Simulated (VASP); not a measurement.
# Al16BHN15 (a cell with a defect) in VASP: further runs

Al16BHN15 (a cell with a defect) is run at these levels: PBE; tasks: single point.

Program: VASP 6.6.1. These are calculated values, not measurements. Logs are shortened: lines on timing, memory, paths and dates and some standing lists are left out, and cuts for length are marked.

## (1) The cell of the first run

The cell holds a defect, 33 atoms: a = 6.260 Å, b = 6.260 Å, c = 10.035 Å, α = 90.00°, β = 90.00°, γ = 120.00°.

## (2) Single point, PBE

Contents of INCAR:

```
SYSTEM = Al16BHN15
PREC     = Accurate       ! precision mode
ENCUT    = 520            ! plane-wave cutoff, eV
EDIFF    = 1E-6           ! SCF threshold, eV
ISMEAR   = -1             ! smearing method
SIGMA    = 0.01           ! smearing width, eV
LREAL    = Auto         
LASPH    = .TRUE.         ! aspherical terms in the spheres
NELM     = 120            ! most SCF steps
ALGO     = Normal         ! electronic algorithm
ISIF     = 2              ! what is computed and relaxed
LWAVE    = .FALSE.        ! write WAVECAR
LCHARG   = .TRUE.         ! write CHGCAR
GGA      = PE             ! functional
LELF     = .TRUE.         ! ELF
LVHAR    = .TRUE.       
NBANDS   = 86             ! bands
NELECT   = 126.0        
GGA_COMPAT= .FALSE.
```

Contents of KPOINTS:

```
Automatic mesh
0
G
  1 1 1
  0 0 0
```

Contents of POSCAR:

```
Al16BHN15
1.0
    6.2595139128      0.0000000578      0.0000000000
   -3.1297570064      5.4208980350      0.0000000000
    0.0000000000      0.0000000000     10.0348065929
Al N B H
16 15 1 1
Direct
    0.3321458836      0.1697624577      0.2513828123
    0.1634713859      0.3296777384      0.4996111608
    0.3295337512      0.1644671742      0.7502945955
    0.1673930078      0.3350283448      0.9998331418
    0.3318688273      0.6675836928      0.2492613784
    0.1724962138      0.8324488022      0.5019204279
    0.3307013550      0.6602136954      0.7479545801
    0.1718974781      0.8377084197      0.9934416188
    0.8366344112      0.1735660945      0.2486739887
    0.6545354752      0.2960623554      0.5068763279
    0.8366357097      0.1634047132      0.7509738203
    0.6641077494      0.3322595669      0.9959734140
    0.8398181665      0.6801984195      0.2156417277
    0.6548013764      0.8512390145      0.4968367840
    0.8331198645      0.6620658925      0.7485878794
    0.6635206374      0.8366285393      0.9949562225
    0.3257817148      0.1601903559      0.4406430054
    0.1689224295      0.3355066598      0.1892348303
    0.3316277831      0.1704579292      0.9388210402
    0.1660567295      0.3286488038      0.6883839667
    0.3268552038      0.6659163462      0.4378619632
    0.1763715677      0.8400325172      0.1854455897
    0.3321001857      0.6675452576      0.9369246782
    0.1685132153      0.8302808327      0.6918468838
    0.8348572633      0.1683299831      0.4359213649
    0.6671923882      0.3376516704      0.1903308026
    0.8332790030      0.1701290911      0.9394910850
    0.6646447732      0.3237269322      0.6940933576
    0.6655987471      0.8406201880      0.1860459869
    0.8320546589      0.6698406989      0.9412911947
    0.6672753128      0.8269246414      0.6867778366
    0.8167205119      0.6517383007      0.4489298052
    0.5949172196      0.5312798879      0.4389039064
```

Potentials or basis: VASP PAW PBE potentials, release 64 (Al, N, B, H).

The run is started by

```bash
$ cat potpaw_PBE.64/Al/POTCAR potpaw_PBE.64/N/POTCAR potpaw_PBE.64/B/POTCAR potpaw_PBE.64/H/POTCAR > POTCAR
$ mpirun -np 1 vasp_gam > vasp.out
```

OUTCAR:

```text
SYSTEM = Al16BHN15
   PREC = Accurate
   ENCUT = 520
   EDIFF = 1E-6
   ISMEAR = -1
   LREAL = Auto
   LASPH = .TRUE.
   NELM = 120
   ISIF = 2
   GGA = PE
   NELECT = 126.0

 ion  position               nearest neighbor table
   1  0.332  0.170  0.251-  18 1.89  17 1.90  22 1.91  26 1.92   2 3.06   4 3.09  13 3.09   6 3.11
                            10 3.11   9 3.11   5 3.12  12 3.13   5 3.14   9 3.15   8 3.15  13 3.21
   2  0.163  0.330  0.500-  25 1.89  17 1.89  20 1.89  21 1.93   1 3.06   7 3.07   9 3.08  11 3.08
                            10 3.09   3 3.09  14 3.09   5 3.11   6 3.12   6 3.14  14 3.17  10 3.19
   3  0.330  0.164  0.750-  20 1.88  19 1.89  28 1.90  24 1.90   8 3.02  10 3.02  12 3.06   6 3.07
                            11 3.08   4 3.09   2 3.09   7 3.10  15 3.13  15 3.13   7 3.16  11 3.18
   4  0.167  0.335  1.000-  19 1.88  18 1.90  27 1.91  23 1.91   9 3.07  11 3.07   7 3.08   5 3.08
                             3 3.09   1 3.09  12 3.12  16 3.12   8 3.13   8 3.13  16 3.14  12 3.14
   5  0.332  0.668  0.249-  22 1.89  21 1.89  18 1.90  29 1.92  14 3.04   4 3.08   6 3.09   9 3.10
                             2 3.11   1 3.12  16 3.12   8 3.13  13 3.14   1 3.14  13 3.16   9 3.16
   6  0.172  0.832  0.502-  21 1.85  17 1.88  24 1.91  32 2.00  10 2.96  14 2.96   7 3.05   3 3.07
                            15 3.08   5 3.09   1 3.11   2 3.12   2 3.14  14 3.30  10 3.30
   7  0.331  0.660  0.748-  24 1.89  20 1.89  23 1.90  31 1.93   6 3.05   8 3.07  16 3.07   2 3.07
                            14 3.08   4 3.08   3 3.10  11 3.10  15 3.12  15 3.14  11 3.16   3 3.16
   8  0.172  0.838  0.993-  23 1.88  19 1.89  30 1.92  22 1.93  13 2.87   3 3.02   7 3.07  15 3.07
                            16 3.08  12 3.09   4 3.13   5 3.13   4 3.13   1 3.15  12 3.17  16 3.18
   9  0.837  0.174  0.249-  25 1.88  18 1.90  26 1.90  29 1.91  14 3.04   4 3.07  10 3.08   2 3.08
                             5 3.10  12 3.11   1 3.11  13 3.12  16 3.13   1 3.15   5 3.16  13 3.18
  10  0.655  0.296  0.507-  33 1.82  25 1.82  28 1.88  17 1.91  32 2.02  14 2.79   6 2.96  11 2.99
                             3 3.02   9 3.08   2 3.09   1 3.11  15 3.13   2 3.19   6 3.30
  11  0.837  0.163  0.751-  28 1.89  27 1.89  20 1.89  31 1.93  10 2.99  16 3.02  14 3.06   4 3.07
                            12 3.08   3 3.08   2 3.08   7 3.10  15 3.13  15 3.13   7 3.16   3 3.18
  12  0.664  0.332  0.996-  27 1.88  19 1.89  30 1.91  26 1.95  13 2.90  15 3.06   3 3.06  11 3.08
                             8 3.09  16 3.10   9 3.11   4 3.12   1 3.13   4 3.14  16 3.16   8 3.17
  13  0.840  0.680  0.216-  29 1.84  22 1.85  26 1.87  32 2.35  16 2.86   8 2.87  12 2.90   1 3.09
                             9 3.12   5 3.14   5 3.16   9 3.18   1 3.21
  14  0.655  0.851  0.497-  25 1.83  21 1.88  31 1.92  33 1.93  32 2.02  10 2.79   6 2.96   5 3.04
                             9 3.04  11 3.06   7 3.08   2 3.09   2 3.17  15 3.22   6 3.30
  15  0.833  0.662  0.749-  31 1.90  24 1.91  28 1.91  30 1.93  12 3.06   8 3.07   6 3.08  16 3.10
                             7 3.12   3 3.13  11 3.13  11 3.13   3 3.13  10 3.13   7 3.14  14 3.22
  16  0.664  0.837  0.995-  23 1.89  27 1.89  30 1.90  29 1.92  13 2.86  11 3.02   7 3.07   8 3.08
                            15 3.10  12 3.10   5 3.12   4 3.12   9 3.13   4 3.14  12 3.16   8 3.18
  17  0.326  0.160  0.441-   6 1.88   2 1.89   1 1.90  10 1.91
  18  0.169  0.336  0.189-   1 1.89   9 1.90   5 1.90   4 1.90
  19  0.332  0.170  0.939-   4 1.88   8 1.89  12 1.89   3 1.89
  20  0.166  0.329  0.688-   3 1.88  11 1.89   7 1.89   2 1.89
  21  0.327  0.666  0.438-   6 1.85  14 1.88   5 1.89   2 1.93
  22  0.176  0.840  0.185-  13 1.85   5 1.89   1 1.91   8 1.93
[... 212 lines left out ...]
   LHFCALC =     F    Hartree Fock is set to
   AEXX    =    0.0000 exact exchange contribution
   IVDW    =     0    specifies the selected vdW correction
   LEPSILON=     F    determine dielectric tensor
   LRPA    =     F    only Hartree local field effects (RPA)
 non-spin polarized calculation
  energy-cutoff  :      520.00
  volume of cell :      340.50
 maximum number of plane-waves:      4582
 NGX is ok and might be reduce to    48

 number of electron     126.0000001 magnetization

 Free energy of the ion-electron system (eV)
  ---------------------------------------------------
  ext. energy  EPLUGINS =         0.00000000
  ---------------------------------------------------
  free energy    TOTEN  =      -230.67421110 eV

  energy without entropy =     -230.65613910  energy(sigma->0) =     -230.66517510

 E-fermi :   7.2989     XC(G=0): -10.7804

 val. band max:        7.2828548602   @ k =   0.0000   0.0000   0.0000
 cond. band min:       7.3149328009   @ k =   0.0000   0.0000   0.0000
 fundamental gap:      0.0320779407
 Fermi energy:         7.2988938306

 k-point     1 :       0.0000    0.0000    0.0000
  band No.  band energies     occupation
      1      -8.9518      2.00000
      2      -8.1725      2.00000
      3      -8.0239      2.00000
      4      -7.3262      2.00000
      5      -7.0368      2.00000
      6      -6.9129      2.00000
[... 67 lines left out ...]
     74      11.7697      0.00000
     75      11.8413      0.00000
 [bands above 75 left out]

------------------------ aborting loop because EDIFF is reached ----------------------------------------

  FORCE on cell =-STRESS in cart. coord.  units (eV):
  Direction    XX          YY          ZZ          XY          YZ          ZX
  --------------------------------------------------------------------------------------
  -------------------------------------------------------------------------------------
  Total       13.9115260     14.2384983    -18.7317735     -2.5705493     -3.9023206      1.1331455
  in kB       65.4582662     66.9967775    -88.1391025    -12.0952727    -18.3616910      5.3318191
  external PRESSURE =      14.7719804 kB  Pullay stress =       0.0000000 kB

 VOLUME and BASIS-vectors are now :
 -----------------------------------------------------------------------------
  energy-cutoff  :      520.00
  volume of cell :      340.50
      direct lattice vectors                 reciprocal lattice vectors
     6.259513913  0.000000058  0.000000000     0.159756813  0.092235641  0.000000000
    -3.129757006  5.420898035  0.000000000    -0.000000002  0.184471279  0.000000000
     0.000000000  0.000000000 10.034806593     0.000000000  0.000000000  0.099653141

 POSITION                                       TOTAL-FORCE (eV/Angst)
 -----------------------------------------------------------------------------------
      1.54776      0.92026      2.52258         0.301146     -0.131706     -0.751927
     -0.00856      1.78715      5.01350         0.116090      0.146408     -0.161526
      1.54798      0.89156      7.52906         0.471411     -0.205965     -0.387887
     -0.00076      1.81615     10.03313        -0.113495      0.052755     -0.512618
     -0.01204      3.61890      2.50129         0.134831      0.205385     -0.905211
     -1.52562      4.51262      5.03667        -0.302125      0.179639      0.194613
[... 25 lines left out ...]
      3.07249      3.53301      4.50492        -0.597616     -0.937372     -1.168475
      2.06112      2.88001      4.40432         0.901798      0.827544      0.014551
 -----------------------------------------------------------------------------------
    total drift:                                0.011148      0.000773      0.015947

  FREE ENERGIE OF THE ION-ELECTRON SYSTEM (eV)
  ---------------------------------------------------
  free  energy   TOTEN  =      -230.6742110961 eV

  energy  without entropy=     -230.6561390989  energy(sigma->0) =     -230.66517510
```

OSZICAR:

```text
N       E                     dE             d eps       ncg     rms          rms(c)
DAV:   1     0.867441740349E+03    0.86744E+03   -0.67320E+04   172   0.140E+03
DAV:   2    -0.175894913207E+03   -0.10433E+04   -0.96894E+03   226   0.306E+02
DAV:   3    -0.268517822779E+03   -0.92623E+02   -0.91497E+02   208   0.953E+01
[... 12 lines left out ...]
DAV:  16    -0.230674376548E+03    0.11443E-02   -0.25093E-02   192   0.167E-01    0.263E-01
DAV:  17    -0.230674304611E+03    0.71937E-04   -0.44373E-03   192   0.674E-02    0.191E-01
DAV:  18    -0.230674200323E+03    0.10429E-03   -0.87186E-04   232   0.569E-02    0.406E-02
DAV:  19    -0.230674211722E+03   -0.11399E-04   -0.13548E-04   192   0.276E-02    0.612E-02
DAV:  20    -0.230674211096E+03    0.62637E-06   -0.50118E-06   184   0.805E-03
   1 F= -.23067421E+03 E0= -.23066518E+03  d E =-.180720E-01
```

Wall time 92 s (1 thread of Intel Xeon 8481C, shared host); peak memory 0.43 GiB.

Results:

| Quantity | Value |
| --- | --- |
| Free energy | -230.6742 eV |
| Largest force | 1.613 eV/Å |

Forces on the atoms (eV/Å):
```
Al   0.301 -0.132 -0.752
Al   0.116  0.146 -0.162
Al   0.471 -0.206 -0.388
Al  -0.113  0.053 -0.513
Al   0.135  0.205 -0.905
Al  -0.302  0.180  0.195
Al  -0.053  0.124 -0.325
Al  -0.068  0.097 -0.246
Al  -0.056 -0.167 -1.169
Al  -0.956  0.215  0.908
Al  -0.229  0.056 -0.304
Al  -0.116  0.039 -0.389
Al  -0.020 -0.134  0.687
Al  -0.704 -0.338  0.236
Al   0.288 -0.181 -0.772
Al  -0.177  0.148 -0.209
N    0.757 -0.538  0.273
N   -0.238  0.050  0.774
N    0.179 -0.100  0.474
N   -0.237  0.104  0.271
N    0.333  0.395  0.298
N   -0.224 -0.016  0.005
N    0.241 -0.065  0.365
N   -0.043  0.177  0.580
N    0.457  0.050  0.266
N    0.043  0.203  0.185
N    0.189 -0.218  0.450
N   -0.054 -0.350  0.661
N   -0.307  0.177  0.038
N    0.157 -0.109  0.530
N   -0.077  0.246  0.090
B   -0.598 -0.937 -1.168
H    0.902  0.828  0.015
```

Caveat: the k points lie up to 1.16 Å⁻¹ apart, too coarse for converged energies, forces and pressures; the cell carries a net charge on a neutralising background, which shifts energy and pressure; the cell is charged against a uniform background, so pressure and absolute levels hang on convention.

## (3) Single point, PBE

Contents of INCAR:

```
  ALGO = Normal
  EDIFF = 1E-6
  ENCUT = 520
  GGA = PE
  GGA_COMPAT = False
  ISIF = 2
  ISMEAR = -1
  LASPH = True
  LCHARG = True
  LELF = True
  LREAL = Auto
  LVHAR = True
  LWAVE = False
  NBANDS = 86
  NELECT = 128.0
  NELM = 120
  PREC = Accurate
  SIGMA = 0.01
```

Contents of KPOINTS:

```
k-points
0
Gamma
  1 1 1
```

Contents of POSCAR:

```
Al16BHN15
1.0
    6.2595139128      0.0000000578      0.0000000000
   -3.1297570064      5.4208980350      0.0000000000
    0.0000000000      0.0000000000     10.0348065929
Al N B H
16 15 1 1
Direct
    0.3381515358      0.1661735467      0.2508256000
    0.1648390835      0.3318193171      0.4980072051
    0.3276473117      0.1621400819      0.7510547524
    0.1670739459      0.3326641085      1.0029588631
    0.3390143103      0.6703899312      0.2509737074
    0.1597989610      0.8295402296      0.4993254489
    0.3281078821      0.6630472821      0.7509181196
    0.1664870417      0.8320993068      0.9953595070
    0.8327295143      0.1652913866      0.2510155680
    0.6626597144      0.3190484090      0.5073493933
    0.8332671688      0.1652881305      0.7539571737
    0.6665056940      0.3327659775      0.9965192323
    0.8457984278      0.6716594074      0.2421509015
    0.6634019535      0.8428219966      0.5073808603
    0.8279280888      0.6626052366      0.7405247368
    0.6662655735      0.8321635461      0.9967037761
    0.3294759486      0.1638714519      0.4403437691
    0.1708790179      0.3328182404      0.1919586479
    0.3298570902      0.1676543400      0.9393429341
    0.1647782091      0.3294799754      0.6895613109
    0.3309270012      0.6704442471      0.4411868728
    0.1797963047      0.8368180979      0.1817917544
    0.3297211522      0.6631884431      0.9392645138
    0.1676767739      0.8308075914      0.6926522242
    0.8296038047      0.1657721431      0.4402960703
    0.6700292176      0.3300579278      0.1834367534
    0.8356728711      0.1687340558      0.9411693616
    0.6599843272      0.3194592493      0.6978344742
    0.6702959151      0.8341690071      0.1838221351
    0.8314258519      0.6667797815      0.9353790484
    0.6607728406      0.8346574009      0.6975920884
    0.8189370253      0.6590065614      0.4409383563
    0.6163408004      0.5558459592      0.3952396882
```

Potentials or basis: VASP PAW PBE potentials, release 64 (Al, N, B, H).

The run is started by

```bash
$ cat potpaw_PBE.64/Al/POTCAR potpaw_PBE.64/N/POTCAR potpaw_PBE.64/B/POTCAR potpaw_PBE.64/H/POTCAR > POTCAR
$ mpirun -np 1 vasp_gam > vasp.out
```

OUTCAR:

```text
EDIFF = 1E-6
   ENCUT = 520
   GGA = PE
   ISIF = 2
   ISMEAR = -1
   LASPH = True
   LREAL = Auto
   NELECT = 128.0
   NELM = 120
   PREC = Accurate

 ion  position               nearest neighbor table
   1  0.338  0.166  0.251-  17 1.90  18 1.90  22 1.92  26 1.92   2 3.09   4 3.09  13 3.09   6 3.09
                             9 3.10   5 3.11  12 3.11  10 3.12   8 3.14   5 3.15   9 3.16  13 3.17
   2  0.165  0.332  0.498-  17 1.89  25 1.91  20 1.92  21 1.92   9 3.06   5 3.08   1 3.09  14 3.10
                            10 3.11   7 3.11   3 3.11   6 3.13   6 3.13  11 3.13  10 3.16  14 3.16
   3  0.328  0.162  0.751-  28 1.88  24 1.89  19 1.89  20 1.89   8 3.04  10 3.05  12 3.07   4 3.10
                             6 3.10  11 3.10   2 3.11   7 3.13  15 3.13  15 3.13   7 3.13  11 3.16
[... 361 lines left out ...]
  external PRESSURE =     108.7728231 kB  Pullay stress =       0.0000000 kB

 VOLUME and BASIS-vectors are now :
 -----------------------------------------------------------------------------
  energy-cutoff  :      520.00
  volume of cell :      340.50
      direct lattice vectors                 reciprocal lattice vectors
     6.259513913  0.000000058  0.000000000     0.159756813  0.092235641  0.000000000
    -3.129757006  5.420898035  0.000000000    -0.000000002  0.184471279  0.000000000
     0.000000000  0.000000000 10.034806593     0.000000000  0.000000000  0.099653141

 POSITION                                       TOTAL-FORCE (eV/Angst)
 -----------------------------------------------------------------------------------
      1.59658      0.90081      2.51699         0.178506     -0.048025     -0.609140
     -0.00670      1.79876      4.99741        -0.227001      0.075062     -0.369763
      1.54345      0.87894      7.53669         0.264202     -0.094667     -0.399883
      0.00464      1.80334      0.02969        -0.127912      0.038212     -0.512152
      0.02391      3.63412      2.51847         0.111152     -0.038640     -0.538322
     -1.59600      4.49685      5.01063         0.211107      0.252651     -0.392607
[... 25 lines left out ...]
      3.06362      3.57241      4.42473        -0.831619     -0.530049     -0.062925
      2.11833      3.01318      3.96615         0.587006      0.380209      0.197951
 -----------------------------------------------------------------------------------
    total drift:                               -0.014575     -0.010302      0.003589

  FREE ENERGIE OF THE ION-ELECTRON SYSTEM (eV)
  ---------------------------------------------------
  free  energy   TOTEN  =      -215.9041058152 eV

  energy  without entropy=     -215.9041058152  energy(sigma->0) =     -215.90410582
```

stdout:

```text
POSCAR found type information on POSCAR AlN B H
 POSCAR found :  4 types and      33 ions
 scaLAPACK will be used
 LDA part: xc-table for (Slater+PW92), standard interpolation
 POSCAR, INCAR and KPOINTS ok, starting setup
 FFT: planning ... GRIDC
 FFT: planning ... GRID_SOFT
 FFT: planning ... GRID
 WAVECAR not read
 entering main loop
 the old and the new charge density differ
 old charge density:   127.00000 new  128.00000
    0.358E+01
```

Run time: 86 s. Hardware: 1 thread of Intel Xeon 8481C, shared host; peak memory 0.43 GiB.

What came out:

```
Free energy   : -215.9041 eV
Largest force : 1.135 eV/Å
```

Forces on the atoms (eV/Å):
```
Al   0.179 -0.048 -0.609
Al  -0.227  0.075 -0.370
Al   0.264 -0.095 -0.400
Al  -0.128  0.038 -0.512
Al   0.111 -0.039 -0.538
Al   0.211  0.253 -0.393
Al   0.172  0.076 -0.409
Al  -0.019  0.145 -0.406
Al   0.105 -0.051 -0.509
Al  -0.061 -0.125 -0.494
Al  -0.027 -0.169 -0.404
Al  -0.112 -0.041 -0.422
Al   0.009 -0.144 -0.458
Al  -0.202  0.148 -0.541
Al   0.137 -0.072 -0.355
Al  -0.174  0.113 -0.430
N    0.637 -0.546  0.764
N   -0.199  0.083  0.701
N    0.083 -0.085  0.417
N   -0.142  0.119  0.221
N    0.092  0.384  0.646
N   -0.140  0.139  0.491
N    0.152 -0.150  0.409
N   -0.310  0.066  0.310
N    0.208 -0.107  0.598
N   -0.212  0.065  0.433
N    0.291 -0.046  0.442
N   -0.226  0.092  0.446
N   -0.188  0.087  0.394
N    0.192 -0.114  0.336
N   -0.230  0.101  0.507
B   -0.832 -0.530 -0.063
H    0.587  0.380  0.198
```

Levels at points of the mesh, in eV from the Fermi level:
```csv
k point,band 60,band 61,band 62,band 63,band 64,band 65,band 66,band 67,band 68,band 69
"(0.00, 0.00, 0.00)",-2.72,-2.70,-2.19,-1.13,-0.25,1.68,2.34,2.57,2.61,2.66
```

Caveat: the k points lie up to 1.16 Å⁻¹ apart, too coarse for converged energies, forces and pressures; the cell carries a net charge on a neutralising background, which shifts energy and pressure; the cell is charged against a uniform background, so pressure and absolute levels hang on convention.
